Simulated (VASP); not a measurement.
# MgSe (P6_3mc) in VASP: settings compared

The runs below take MgSe through single point, with PBE, r2SCAN.

Program: VASP 6.6.1. These are calculated values, not measurements. Logs are shortened: lines on timing, memory, paths and dates and some standing lists are left out, and cuts for length are marked.

## Step 1: The cell of the first run

It takes space group P6_3mc (No. 186, hexagonal). The conventional cell has a = 4.223 Å, b = 4.223 Å, c = 6.451 Å, α = 90.00°, β = 90.00°, γ = 120.00°. Within 3.3 Å of Mg (site symmetry 3m) lie 4 Se at 2.53 Å. Within 3.3 Å of Se (site symmetry 3m) lie 4 Mg at 2.53 Å.

## Step 2: Single point, PBE (uniaxial z strain -5.3%)

Contents of INCAR:

```
SYSTEM = MgSe
PREC     = Accurate       ! precision mode
ENCUT    = 600            ! plane-wave cutoff, eV
EDIFF    = 1E-6           ! SCF threshold, eV
ISMEAR   = -1             ! smearing method
SIGMA    = 0.02           ! smearing width, eV
LREAL    = .FALSE.        ! projectors in reciprocal space
LASPH    = .TRUE.         ! aspherical terms in the spheres
NELM     = 120            ! most SCF steps
ALGO     = Normal         ! electronic algorithm
ISIF     = 2              ! what is computed and relaxed
LWAVE    = .FALSE.        ! write WAVECAR
LCHARG   = .TRUE.         ! write CHGCAR
GGA      = PE             ! functional
LELF     = .TRUE.         ! ELF
LVHAR    = .TRUE.       
NBANDS   = 16             ! bands
GGA_COMPAT= .FALSE.
```

Contents of KPOINTS:

```
regular mesh
0
G
  12 12 4
  0 0 0
```

Contents of POSCAR:

```
MgSe
1.0
    4.2228067003      0.0000000000      0.0000000000
   -2.1114033501      3.6570578777      0.0000000000
    0.0000000000      0.0000000000      6.4511174862
Mg Se
2 2
Direct
    0.3333333333      0.6666666667     -0.0089251580
    0.6666666667      0.3333333333      0.4910748420
    0.3333333333      0.6666666667      0.3839251580
    0.6666666667      0.3333333333      0.8839251580
```

Potentials or basis: VASP PAW PBE potentials, release 64 (Mg, Se).

Launch:

```sh
$ cat potpaw_PBE.64/Mg/POTCAR potpaw_PBE.64/Se/POTCAR > POTCAR
$ mpirun -np 1 vasp_std > vasp.out
```

OUTCAR:

```text
SYSTEM = MgSe
   PREC = Accurate
   ENCUT = 600
   EDIFF = 1E-6
   ISMEAR = -1
   LREAL = .FALSE.
   LASPH = .TRUE.
   NELM = 120
   ISIF = 2
   GGA = PE

 ion  position               nearest neighbor table
   1  0.333  0.667  0.991-   4 2.53   4 2.53   4 2.53   3 2.53
   2  0.667  0.333  0.491-   3 2.53   3 2.53   3 2.53   4 2.53
   3  0.333  0.667  0.384-   2 2.53   2 2.53   2 2.53   1 2.53
   4  0.667  0.333  0.884-   1 2.53   1 2.53   1 2.53   2 2.53

  LATTYP: Found a hexagonal cell.
 ALAT       =     4.2228067003
 C/A-ratio  =     1.5276847708

  Lattice vectors:

 A1 = (   4.2228067003,   0.0000000000,   0.0000000000)
 A2 = (  -2.1114033501,   3.6570578777,   0.0000000000)
 A3 = (   0.0000000000,   0.0000000000,   6.4511174862)

Analysis of symmetry for initial positions (statically):
=====================================================================
 Subroutine PRICEL returns:
 Original cell was already a primitive cell.

 Routine SETGRP: Setting up the symmetry group for a
 hexagonal supercell.

 Subroutine GETGRP returns: Found 12 space group operations
 (whereof  6 operations were pure point group operations)
 out of a pool of 24 trial point group operations.

The static configuration has the point symmetry C_3v.
 The point group associated with its full space group is C_6v.

Analysis of symmetry for dynamics (positions and initial velocities):
=====================================================================
 Subroutine PRICEL returns:
 Original cell was already a primitive cell.

 Routine SETGRP: Setting up the symmetry group for a
 hexagonal supercell.

 Subroutine GETGRP returns: Found 12 space group operations
 (whereof  6 operations were pure point group operations)
 out of a pool of 24 trial point group operations.

The dynamic configuration has the point symmetry C_3v.
 The point group associated with its full space group is C_6v.

 Subroutine INISYM returns: Found 12 space group operations
 (whereof  6 operations are pure point group operations),
 and found     1 'primitive' translations

----------------------------------------------------------------------------------------

                                     Primitive cell

  volume of cell :      99.6249

  direct lattice vectors                    reciprocal lattice vectors
     4.222806700  0.000000000  0.000000000     0.236809324  0.136721927  0.000000000
    -2.111403350  3.657057878  0.000000000     0.000000000  0.273443854  0.000000000
     0.000000000  0.000000000  6.451117486     0.000000000  0.000000000  0.155011903

  length of vectors
     4.222806700  4.222806700  6.451117486     0.273443854  0.273443854  0.155011903

  position of ions in fractional coordinates (direct lattice)
     0.333333333  0.666666667  0.991074842
     0.666666667  0.333333333  0.491074842
     0.333333333  0.666666667  0.383925158
     0.666666667  0.333333333  0.883925158

  ion indices of the primitive-cell ions
   primitive index   ion index
                 1           1
                 2           2
                 3           3
                 4           4

----------------------------------------------------------------------------------------

 KPOINTS: regular mesh

Automatic generation of k-mesh.
 Grid dimensions read from file:
 generate k-points for:   12   12    4

 Generating k-lattice:

  Cartesian coordinates                     Fractional coordinates (reciprocal lattice)
     0.019734110  0.011393494  0.000000000     0.083333333 -0.000000000  0.000000000
     0.000000000  0.022786988  0.000000000     0.000000000  0.083333333  0.000000000
     0.000000000  0.000000000  0.038752976     0.000000000  0.000000000  0.250000000

  Length of vectors
     0.022786988  0.022786988  0.038752976

  Shift w.r.t. Gamma in fractional coordinates (k-lattice)
     0.000000000  0.000000000  0.000000000

 Subroutine IBZKPT returns following result:
 ===========================================

 Found     57 irreducible k-points:

 Following reciprocal coordinates:
            Coordinates               Weight
  0.000000  0.000000  0.000000      1.000000
  0.083333 -0.000000  0.000000      6.000000
  0.166667  0.000000  0.000000      6.000000
  0.250000 -0.000000  0.000000      6.000000
  0.333333  0.000000  0.000000      6.000000
  0.416667  0.000000  0.000000      6.000000
[... 16 lines left out ...]
  0.250000 -0.000000  0.250000     12.000000
  0.333333  0.000000  0.250000     12.000000
 [... further k-points ...]
   k-points           NKPTS =     57   k-points in BZ     NKDIM =     57   number of bands    NBANDS=     16
   number of dos      NEDOS =    301   number of ions     NIONS =      4
   total plane-waves  NPLWV =  69984
   dimension x,y,z NGX =    36 NGY =   36 NGZ =   54
   dimension x,y,z NGXF=    72 NGYF=   72 NGZF=  108
   ions per type =               2   2
   NGX,Y,Z   is equivalent  to a cutoff of  14.17, 14.17, 13.92 a.u.
   NGXF,Y,Z  is equivalent  to a cutoff of  28.35, 28.35, 27.83 a.u.
 SYSTEM =  MgSe
   PREC   = accura    normal or accurate (medium, high low for compatibility)
   ISTART =      0    job   : 0-new  1-cont  2-samecut
   ICHARG =      2    charge: 1-file 2-atom 10-const
   ISPIN  =      1    spin polarized calculation?
   LNONCOLLINEAR =      F non collinear calculations
   LSORBIT =      F    spin-orbit coupling
   LASPH  =      T    aspherical Exc in radial PAW
   ENCUT  =  600.0 eV  44.10 Ry    6.64 a.u.   8.43  8.43 12.88*2*pi/ulx,y,z
   NELM   =    120;   NELMIN=  2; NELMDL= -5     # of ELM steps
   EDIFF  = 0.1E-05   stopping-criterion for ELM
   LREAL  =      F    real-space projection
   EDIFFG = 0.1E-04   stopping-criterion for IOM
   NSW    =      0    number of steps for IOM
   IBRION =     -1    ionic relax: 0-MD 1-quasi-New 2-CG
   NFREE  =      0    steps in history (QN), initial steepest desc. (CG)
   ISIF   =      2    stress and relaxation
   ISYM   =      2    0-nonsym 1-usesym 2-fastsym
   POTIM  = 0.5000    time-step for ionic-motion
   TEBEG  =    0.0;   TEEND  =   0.0 temperature during run
   PSTRESS=    0.0 pullay stress
   NELECT =      16.0000    total number of electrons
   NUPDOWN=      -1.0000    fix difference up-down
   EMIN   =  10.00;   EMAX   =-10.00  energy-range for DOS
   EFERMI =   0.00;   METHOD = LEGACY
   ISMEAR =    -1;   SIGMA  =   0.02  broadening in eV -4-tet -1-fermi 0-gaus
   EFERMI_NEDOS =   21; number of points for ismear=-14 and -15
   IALGO  =     38    algorithm
   IMIX   =      4    mixing-type and parameters
     AMIX     =   0.40;   BMIX     =  1.00
     AMIX_MAG =   1.60;   BMIX_MAG =  1.00
  volume/ion in A,a.u.               =      24.91       168.08
  Fermi-wavevector in a.u.,A,eV,Ry     =   0.889868  1.681606 10.773974  0.791865
  Thomas-Fermi vector in A             =   2.011484
   LORBIT       =      0    0 simple, 1 ext, 2 COOP (PROOUT), +10 PAW based schemes
   GGA     = PE    functional components
   LHFCALC =     F    Hartree Fock is set to
   AEXX    =    0.0000 exact exchange contribution
   IVDW    =     0    specifies the selected vdW correction
   LEPSILON=     F    determine dielectric tensor
   LRPA    =     F    only Hartree local field effects (RPA)
 non-spin polarized calculation
  energy-cutoff  :      600.00
  volume of cell :       99.62
 maximum number of plane-waves:      3391
 NGX is ok and might be reduce to    36
   NGX = 17   NGY = 17   NGZ = 25

 number of electron      15.9999999 magnetization

 Free energy of the ion-electron system (eV)
  ---------------------------------------------------
  ext. energy  EPLUGINS =         0.00000000
  ---------------------------------------------------
  free energy    TOTEN  =       -14.95104963 eV

  energy without entropy =      -14.95104963  energy(sigma->0) =      -14.95104963

 E-fermi :   1.7325     XC(G=0):  -8.3794

 val. band max:        1.3168960436   @ k =   0.0000   0.0000   0.0000
 cond. band min:       3.9653474317   @ k =   0.0000   0.0000   0.0000
 fundamental gap:      2.6484513880
 Fermi energy:         1.7325149643

 k-point     1 :       0.0000    0.0000    0.0000
  band No.  band energies     occupation
      1     -10.7893      2.00000
      2     -10.0389      2.00000
      3      -2.2832      2.00000
      4       0.3336      2.00000
      5       0.3336      2.00000
      6       0.9076      2.00000
[... 8 lines left out ...]
     15       9.1300      0.00000
     16       9.6982      0.00000

 k-point     2 :       0.0833   -0.0000    0.0000
  band No.  band energies     occupation
      1     -10.7585      2.00000
      2     -10.0261      2.00000
      3      -2.2309      2.00000
      4       0.0924      2.00000
      5       0.2676      2.00000
      6       0.6211      2.00000
[... 8 lines left out ...]
     15       9.1922      0.00000
     16       9.3264      0.00000

 k-point     3 :       0.1667    0.0000    0.0000
  band No.  band energies     occupation
      1     -10.6704      2.00000
      2      -9.9927      2.00000
      3      -2.0784      2.00000
      4      -0.4684      2.00000
      5       0.0344      2.00000
      6       0.1073      2.00000
[... 8 lines left out ...]
     15       9.1591      0.00000
     16       9.4956      0.00000

 k-point     4 :       0.2500   -0.0000    0.0000
  band No.  band energies     occupation
      1     -10.5387      2.00000
      2      -9.9526      2.00000
      3      -1.8459      2.00000
      4      -1.0823      2.00000
      5      -0.5626      2.00000
      6      -0.0806      2.00000
[... 8 lines left out ...]
     15       9.4454      0.00000
     16       9.5625      0.00000
[... 324 lines left out ...]
 k-point    22 :       0.1667    0.0000    0.2500
  band No.  band energies     occupation
      1     -10.5821      2.00000
      2     -10.1048      2.00000
      3      -1.8122      2.00000
      4      -0.4288      2.00000
      5      -0.1917      2.00000
      6       0.2023      2.00000
[... 8 lines left out ...]
     15       9.0789      0.00000
     16       9.6910      0.00000

 k-point    23 :       0.2500   -0.0000    0.2500
  band No.  band energies     occupation
      1     -10.4603      2.00000
      2     -10.0469      2.00000
      3      -1.8062      2.00000
      4      -1.0098      2.00000
      5      -0.5681      2.00000
      6       0.0252      2.00000
[... 8 lines left out ...]
     15       9.6577      0.00000
     16       9.6659      0.00000

 k-point    24 :       0.3333    0.0000    0.2500
  band No.  band energies     occupation
      1     -10.3225      2.00000
      2      -9.9965      2.00000
      3      -1.9806      2.00000
      4      -1.4737      2.00000
      5      -0.6577      2.00000
      6      -0.1317      2.00000
[... 8 lines left out ...]
     15       9.8801      0.00000
     16      10.4451      0.00000

 [... further k-points ...]

------------------------ aborting loop because EDIFF is reached ----------------------------------------

  FORCE on cell =-STRESS in cart. coord.  units (eV):
  Direction    XX          YY          ZZ          XY          YZ          ZX
  --------------------------------------------------------------------------------------
  -------------------------------------------------------------------------------------
  Total        2.1180979      2.1180979      3.0015112      0.0000000      0.0000000      0.0000000
  in kB       34.0634498     34.0634498     48.2705854      0.0000000      0.0000000      0.0000000
  external PRESSURE =      38.7991617 kB  Pullay stress =       0.0000000 kB

 VOLUME and BASIS-vectors are now :
 -----------------------------------------------------------------------------
  energy-cutoff  :      600.00
  volume of cell :       99.62
      direct lattice vectors                 reciprocal lattice vectors
     4.222806700  0.000000000  0.000000000     0.236809324  0.136721927  0.000000000
    -2.111403350  3.657057878  0.000000000     0.000000000  0.273443854  0.000000000
     0.000000000  0.000000000  6.451117486     0.000000000  0.000000000  0.155011903

 POSITION                                       TOTAL-FORCE (eV/Angst)
 -----------------------------------------------------------------------------------
     -0.00000      2.43804      6.39354         0.000000     -0.000000     -0.016231
      2.11140      1.21902      3.16798        -0.000000      0.000000     -0.016231
     -0.00000      2.43804      2.47675         0.000000     -0.000000      0.016231
      2.11140      1.21902      5.70231        -0.000000      0.000000      0.016231
 -----------------------------------------------------------------------------------
    total drift:                               -0.000000      0.000000      0.001087

  FREE ENERGIE OF THE ION-ELECTRON SYSTEM (eV)
  ---------------------------------------------------
  free  energy   TOTEN  =       -14.9510496271 eV

  energy  without entropy=      -14.9510496271  energy(sigma->0) =      -14.95104963
```

It took 42 s on 1 thread of Intel Xeon 6975P-C (Granite Rapids), shared host; peak memory 0.31 GiB.

Results:

| Item | Value |
| --- | --- |
| Free energy | -14.9510 eV |
| Pressure | 3.9 GPa |
| Largest force | 0.016 eV/Å |
| Band gap on the k mesh | 2.65 eV |

Forces on the atoms (eV/Å):
```
Mg   0.000  0.000 -0.016
Mg   0.000  0.000 -0.016
Se   0.000  0.000  0.016
Se   0.000  0.000  0.016
```

Caveat: the cell differs from its parent crystal (uniaxial z strain -5.3%); the cell stands under pressure. A k mesh can miss the band edges.

[end of part 1 of 2]
